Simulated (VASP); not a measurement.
# In3PS3 (P1) in VASP: single point with PBE

Aim: the single point of In3PS3 with PBE.

Everything below comes from runs of VASP 6.6.1. Logs are shortened: lines on timing, memory, paths and dates and some standing lists are left out, and cuts for length are marked.

## Step 1: The cell of the first run

The typed cell holds 7 atoms: a = 6.191 Å, b = 5.835 Å, c = 6.192 Å, α = 99.13°, β = 82.38°, γ = 80.85°.

## Step 2: Single point, PBE

INCAR

```
PREC = Accurate
ENCUT = 520
EDIFF = 1E-7
ISMEAR = 0
SIGMA = 0.1
LREAL = False
LASPH = True
NELM = 100
ALGO = Normal
ISIF = 2
LWAVE = False
LCHARG = True
GGA = PE
LELF = True
LVHAR = True
NBANDS = 40
```

KPOINTS

```
regular mesh
0
Gamma
  4 4 4
```

POSCAR

```
In3PS3
1.0
    6.1099852374      0.4224905741     -0.9029681900
    0.4414670403      5.7789846639     -0.6715980453
    1.7385283696     -0.4357098783      5.9269965274
In P S
3 1 3
Direct
    0.6676464920      0.5681721765      0.3317417838
    0.2817434023      0.4593457603      1.1649099125
   -0.1648245868      0.4571682300      0.7165921709
    0.9492417481      0.6878084773      0.0489195937
    0.5131313425      0.0562108536      0.4885131476
    0.5679283572      0.1478335880      0.8163914185
    0.1851332447      0.1484918944      0.4329319730
```

Potentials or basis: VASP PAW PBE potentials, release 64 (In_d, P, S).

Started as:

```sh
cat potpaw_PBE.64/In_d/POTCAR potpaw_PBE.64/P/POTCAR potpaw_PBE.64/S/POTCAR > POTCAR
mpirun -np 1 vasp_std > vasp.out
```

OUTCAR:

```text
PREC = Accurate
   ENCUT = 520
   EDIFF = 1E-7
   ISMEAR = 0
   LREAL = False
   LASPH = True
   NELM = 100
   ISIF = 2
   GGA = PE

 ion  position               nearest neighbor table
   1  0.668  0.568  0.332-   4 2.56   5 2.82   3 2.85   2 2.85   2 3.73   3 3.74
   2  0.282  0.459  0.165-   4 2.52   7 2.73   6 2.80   1 2.85   1 3.73
   3  0.835  0.457  0.717-   4 2.52   6 2.72   7 2.79   1 2.85   1 3.74
   4  0.949  0.688  0.049-   2 2.52   3 2.52   1 2.56
   5  0.513  0.056  0.489-   6 2.10   7 2.10   1 2.82
   6  0.568  0.148  0.816-   5 2.10   3 2.72   2 2.80
   7  0.185  0.148  0.433-   5 2.10   2 2.73   3 2.79

  LATTYP: Found a triclinic cell.
 ALAT       =     6.1920603862
 B/A-ratio  =     1.5049609381
 C/A-ratio  =     1.7946532437
 COS(alpha) =     0.0000145243
 COS(beta)  =     0.5665786453
 COS(gamma) =     0.7526177452

  Lattice vectors:

 A1 = (  -1.7385283696,   0.4357098783,  -5.9269965274)
 A2 = (  -7.8485136070,   0.0132193042,  -5.0240283374)
 A3 = (   4.8129239081,   6.6371851163,  -7.5015627627)

Analysis of symmetry for initial positions (statically):
=====================================================================
 Subroutine PRICEL returns:
 Original cell was already a primitive cell.

 Routine SETGRP: Setting up the symmetry group for a
 triclinic supercell.

 Subroutine GETGRP returns: Found  1 space group operations
 (whereof  1 operations were pure point group operations)
 out of a pool of  2 trial point group operations.

The static configuration has the point symmetry C_1 .

Analysis of symmetry for dynamics (positions and initial velocities):
=====================================================================
 Subroutine PRICEL returns:
 Original cell was already a primitive cell.

 Routine SETGRP: Setting up the symmetry group for a
 triclinic supercell.

 Subroutine GETGRP returns: Found  1 space group operations
 (whereof  1 operations were pure point group operations)
 out of a pool of  2 trial point group operations.

The dynamic configuration has the point symmetry C_1 .

 Subroutine INISYM returns: Found  1 space group operations
 (whereof  1 operations are pure point group operations),
 and found     1 'primitive' translations

----------------------------------------------------------------------------------------

                                     Primitive cell

  volume of cell :     215.1384

  direct lattice vectors                    reciprocal lattice vectors
     6.109985237  0.422490574 -0.902968190     0.157849085 -0.017589449 -0.047593922
     0.441467040  5.778984664 -0.671598045    -0.009810745  0.175625070  0.015788407
     1.738528370 -0.435709878  5.926996527     0.022936377  0.017220651  0.163257674

  length of vectors
     6.190781004  5.834603742  6.192060386     0.165803811  0.176606029  0.165757945

  position of ions in fractional coordinates (direct lattice)
     0.667646492  0.568172176  0.331741784
     0.281743402  0.459345760  0.164909913
     0.835175413  0.457168230  0.716592171
     0.949241748  0.687808477  0.048919594
     0.513131343  0.056210854  0.488513148
     0.567928357  0.147833588  0.816391418
     0.185133245  0.148491894  0.432931973

  ion indices of the primitive-cell ions
   primitive index   ion index
                 1           1
                 2           2
                 3           3
                 4           4
                 5           5
                 6           6
                 7           7

----------------------------------------------------------------------------------------

 KPOINTS: regular mesh

Automatic generation of k-mesh.
 Grid dimensions read from file:
 generate k-points for:    4    4    4

 Generating k-lattice:

  Cartesian coordinates                     Fractional coordinates (reciprocal lattice)
     0.039462271 -0.004397362 -0.011898480     0.250000000 -0.000000000  0.000000000
    -0.002452686  0.043906267  0.003947102    -0.000000000  0.250000000  0.000000000
     0.005734094  0.004305163  0.040814418     0.000000000  0.000000000  0.250000000

  Length of vectors
     0.041450953  0.044151507  0.041439486

  Shift w.r.t. Gamma in fractional coordinates (k-lattice)
     0.000000000  0.000000000  0.000000000

 Subroutine IBZKPT returns following result:
 ===========================================

 Found     36 irreducible k-points:

 Following reciprocal coordinates:
            Coordinates               Weight
  0.000000  0.000000  0.000000      1.000000
  0.250000  0.000000 -0.000000      2.000000
  0.500000  0.000000 -0.000000      1.000000
  0.000000  0.250000  0.000000      2.000000
  0.250000  0.250000 -0.000000      2.000000
  0.500000  0.250000 -0.000000      2.000000
[... 16 lines left out ...]
  0.000000 -0.250000  0.250000      2.000000
  0.250000 -0.250000  0.250000      2.000000
 [... further k-points ...]
   k-points           NKPTS =     36   k-points in BZ     NKDIM =     36   number of bands    NBANDS=     40
   number of dos      NEDOS =    301   number of ions     NIONS =      7
   total plane-waves  NPLWV = 110592
   dimension x,y,z NGX =    48 NGY =   48 NGZ =   48
   dimension x,y,z NGXF=    96 NGYF=   96 NGZF=   96
   ions per type =               3   1   3
   NGX,Y,Z   is equivalent  to a cutoff of  12.89, 13.68, 12.89 a.u.
   NGXF,Y,Z  is equivalent  to a cutoff of  25.78, 27.35, 25.77 a.u.
 SYSTEM =  unknown system
   PREC   = accura    normal or accurate (medium, high low for compatibility)
   ISTART =      0    job   : 0-new  1-cont  2-samecut
   ICHARG =      2    charge: 1-file 2-atom 10-const
   ISPIN  =      1    spin polarized calculation?
   LNONCOLLINEAR =      F non collinear calculations
   LSORBIT =      F    spin-orbit coupling
   LASPH  =      T    aspherical Exc in radial PAW
   ENCUT  =  520.0 eV  38.22 Ry    6.18 a.u.  11.51 10.85 11.51*2*pi/ulx,y,z
   NELM   =    100;   NELMIN=  2; NELMDL= -5     # of ELM steps
   EDIFF  = 0.1E-06   stopping-criterion for ELM
   LREAL  =      F    real-space projection
   EDIFFG = 0.1E-05   stopping-criterion for IOM
   NSW    =      0    number of steps for IOM
   IBRION =     -1    ionic relax: 0-MD 1-quasi-New 2-CG
   NFREE  =      0    steps in history (QN), initial steepest desc. (CG)
   ISIF   =      2    stress and relaxation
   ISYM   =      2    0-nonsym 1-usesym 2-fastsym
   POTIM  = 0.5000    time-step for ionic-motion
   TEBEG  =    0.0;   TEEND  =   0.0 temperature during run
   PSTRESS=    0.0 pullay stress
   NELECT =      62.0000    total number of electrons
   NUPDOWN=      -1.0000    fix difference up-down
   EMIN   =  10.00;   EMAX   =-10.00  energy-range for DOS
   EFERMI =   0.00;   METHOD = LEGACY
   ISMEAR =     0;   SIGMA  =   0.10  broadening in eV -4-tet -1-fermi 0-gaus
   EFERMI_NEDOS =   21; number of points for ismear=-14 and -15
   IALGO  =     38    algorithm
   IMIX   =      4    mixing-type and parameters
     AMIX     =   0.40;   BMIX     =  1.00
     AMIX_MAG =   1.60;   BMIX_MAG =  1.00
  volume/ion in A,a.u.               =      30.73       207.40
  Fermi-wavevector in a.u.,A,eV,Ry     =   1.081349  2.043454 15.909520  1.169317
  Thomas-Fermi vector in A             =   2.217364
   LORBIT       =      0    0 simple, 1 ext, 2 COOP (PROOUT), +10 PAW based schemes
   GGA     = PE    functional components
   LHFCALC =     F    Hartree Fock is set to
   AEXX    =    0.0000 exact exchange contribution
   IVDW    =     0    specifies the selected vdW correction
   LEPSILON=     F    determine dielectric tensor
   LRPA    =     F    only Hartree local field effects (RPA)
 non-spin polarized calculation
 Gauss-broadening in eV      SIGMA  =   0.10
  energy-cutoff  :      520.00
  volume of cell :      215.14
 maximum number of plane-waves:      5818
 NGX is ok and might be reduce to    48

 number of electron      62.0000015 magnetization

 Free energy of the ion-electron system (eV)
  ---------------------------------------------------
  ext. energy  EPLUGINS =         0.00000000
  ---------------------------------------------------
  free energy    TOTEN  =       -25.65176647 eV

  energy without entropy =      -25.65176647  energy(sigma->0) =      -25.65176647

 E-fermi :   3.6664     XC(G=0):  -8.1482

 val. band max:        3.2156182044   @ k =   0.5000   0.5000   0.5000
 cond. band min:       4.1355279484   @ k =   0.5000   0.0000   0.5000
 fundamental gap:      0.9199097440
 Fermi energy:         3.6663814482

 k-point     1 :       0.0000    0.0000    0.0000
  band No.  band energies     occupation
      1     -12.7112      2.00000
      2     -11.2620      2.00000
      3     -11.2026      2.00000
      4     -11.1606      2.00000
      5     -11.1458      2.00000
      6     -11.0767      2.00000
[... 32 lines left out ...]
     39       7.2741      0.00000
     40       7.9998      0.00000

 k-point     2 :       0.2500    0.0000   -0.0000
  band No.  band energies     occupation
      1     -12.7045      2.00000
      2     -11.2572      2.00000
      3     -11.2048      2.00000
      4     -11.1746      2.00000
      5     -11.1183      2.00000
      6     -11.0801      2.00000
[... 32 lines left out ...]
     39       7.5617      0.00000
     40       8.1369      0.00000

 k-point     3 :       0.5000    0.0000   -0.0000
  band No.  band energies     occupation
      1     -12.6977      2.00000
      2     -11.2502      2.00000
      3     -11.2242      2.00000
      4     -11.1502      2.00000
      5     -11.1269      2.00000
      6     -11.0567      2.00000
[... 853 lines left out ...]
  band No.  band energies     occupation
      1     -12.7010      2.00000
      2     -11.2580      2.00000
      3     -11.2072      2.00000
      4     -11.1786      2.00000
      5     -11.1195      2.00000
      6     -11.0807      2.00000
[... 32 lines left out ...]
     39       7.4593      0.00000
     40       8.3320      0.00000

 k-point    24 :       0.2500   -0.2500    0.2500
  band No.  band energies     occupation
      1     -12.6947      2.00000
      2     -11.2576      2.00000
      3     -11.2282      2.00000
      4     -11.1553      2.00000
      5     -11.1191      2.00000
      6     -11.0588      2.00000
[... 32 lines left out ...]
     39       7.7765      0.00000
     40       8.5119      0.00000

 [... further k-points ...]

------------------------ aborting loop because EDIFF is reached ----------------------------------------

  FORCE on cell =-STRESS in cart. coord.  units (eV):
  Direction    XX          YY          ZZ          XY          YZ          ZX
  --------------------------------------------------------------------------------------
  -------------------------------------------------------------------------------------
  Total       -0.3289846      0.0855856     -0.2063415      0.0825969     -0.0059080     -0.1378419
  in kB       -2.4500119      0.6373727     -1.5366648      0.6151154     -0.0439978     -1.0265352
  external PRESSURE =      -1.1164346 kB  Pullay stress =       0.0000000 kB

 VOLUME and BASIS-vectors are now :
 -----------------------------------------------------------------------------
  energy-cutoff  :      520.00
  volume of cell :      215.14
      direct lattice vectors                 reciprocal lattice vectors
     6.109985237  0.422490574 -0.902968190     0.157849085 -0.017589449 -0.047593922
     0.441467040  5.778984664 -0.671598045    -0.009810745  0.175625070  0.015788407
     1.738528370 -0.435709878  5.926996527     0.022936377  0.017220651  0.163257674

 POSITION                                       TOTAL-FORCE (eV/Angst)
 -----------------------------------------------------------------------------------
      4.90688      3.42099      0.98179         0.001108     -0.003661     -0.005676
      2.21093      2.70173      0.41452        -0.005454      0.000241      0.005058
      6.55055      2.68260      3.18607         0.008941      0.008453      0.022202
      6.18855      4.35457     -1.02912         0.014564     -0.011832      0.005649
      4.00933      0.32878      2.39432        -0.062288      0.051452      0.060141
      4.95462      0.73856      4.22664        -0.040116     -0.017115     -0.083548
      1.94938      0.74772      2.29909         0.083246     -0.027537     -0.003827
 -----------------------------------------------------------------------------------
    total drift:                               -0.000396      0.000440      0.001235

  FREE ENERGIE OF THE ION-ELECTRON SYSTEM (eV)
  ---------------------------------------------------
  free  energy   TOTEN  =       -25.6517664744 eV

  energy  without entropy=      -25.6517664744  energy(sigma->0) =      -25.65176647
```

Run time: 5.9 min. Hardware: 1 thread of Intel Xeon 8259CL, shared host; peak memory 0.48 GiB.

Results:

```yaml
Free_energy: -25.6518 eV
Pressure: -0.1 GPa
Largest_force: 0.101 eV/Å
Band_gap_on_the_k_mesh: 0.92 eV (least direct gap 1.07 eV)
```

Forces on the atoms (eV/Å):
```
In   0.001 -0.004 -0.006
In  -0.005  0.000  0.005
In   0.009  0.008  0.022
P    0.015 -0.012  0.006
S   -0.062  0.051  0.060
S   -0.040 -0.017 -0.084
S    0.083 -0.028 -0.004
```

Levels at points of the mesh, in eV from the valence-band top:
```tsv
k point	band 28	band 29	band 30	band 31	band 32	band 33	band 34	band 35
(0.00, 0.00, 0.00)	-1.98	-1.31	-1.06	-0.66	1.13	1.51	2.09	2.63
(0.50, 0.00, 0.00)	-1.50	-1.28	-1.18	-0.78	1.10	1.64	2.33	2.82
(0.00, 0.50, 0.00)	-1.71	-1.53	-1.07	-1.01	1.85	2.00	2.33	2.84
(0.50, 0.50, 0.00)	-1.75	-0.97	-0.57	-0.38	1.05	1.67	2.76	2.95
(0.00, 0.00, 0.50)	-1.49	-1.29	-1.17	-0.78	1.10	1.64	2.34	2.82
(0.50, 0.00, 0.50)	-2.12	-1.50	-0.75	-0.15	0.92	2.16	2.20	2.91
(0.00, 0.50, 0.50)	-1.75	-0.97	-0.57	-0.39	1.05	1.66	2.78	2.95
(0.50, 0.50, 0.50)	-1.67	-1.29	-0.78	0.00	1.13	1.42	2.02	2.98
```

Caveat: spin-orbit coupling is left out, which moves the levels of the heavy elements. A k mesh can miss the band edges.
